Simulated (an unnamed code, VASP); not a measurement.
**One calculation of Ni, two programs**

```xyz
1
Lattice="0.0000 1.7104 1.7104 1.7104 0.0000 1.7104 1.7104 1.7104 0.0000" Properties=species:S:1:pos:R:3 pbc="T T T"
Ni    0.0000    0.0000    0.0000
```

Alike in both runs: task single point; functional LDA; k mesh 16 × 16 × 16; occupations fermi-dirac, width 0.2 eV; no spin polarisation.

```csv
,VASP,unnamed code
version,VASP 6.6.1,unnamed code
potentials or method,"VASP PAW LDA potentials, release 64 (Ni), cutoff 600 eV","plane waves (420 eV) with PAW, scalar-relativistic"
valence electrons in the cell,10,18
```

|  | VASP | unnamed code | unnamed code less VASP |
| --- | --- | --- | --- |
| pressure (GPa) | 1.1 | 1.3 | +0.18 |

LDA's correlation is that of Perdew and Zunger in VASP and of Perdew and Wang (1992) in the unnamed code. VASP's potentials hold 10 valence electrons a cell and the unnamed code's 18, so a difference there can come from the potentials and not from the codes.

How long it took:

|  | VASP | unnamed code |
| --- | --- | --- |
| wall time | not given | 0.97 s |
| run on | 1 core | 2 threads |
| processor | Intel Xeon 8259CL | Arm Neoverse V1 |
| launch command | `mpirun -np 1 vasp_std > vasp.out` | `dft run input.yaml --threads 2 --pin off --max-ram 5120MiB --backend cpu --events-out ev --progress --plain --runs-dir out` |

Each time is that of a single run on a shared host, so it is rough. A run may also have computed things that aren't shown. The unnamed code was a development build. These times show the scale of the cost.
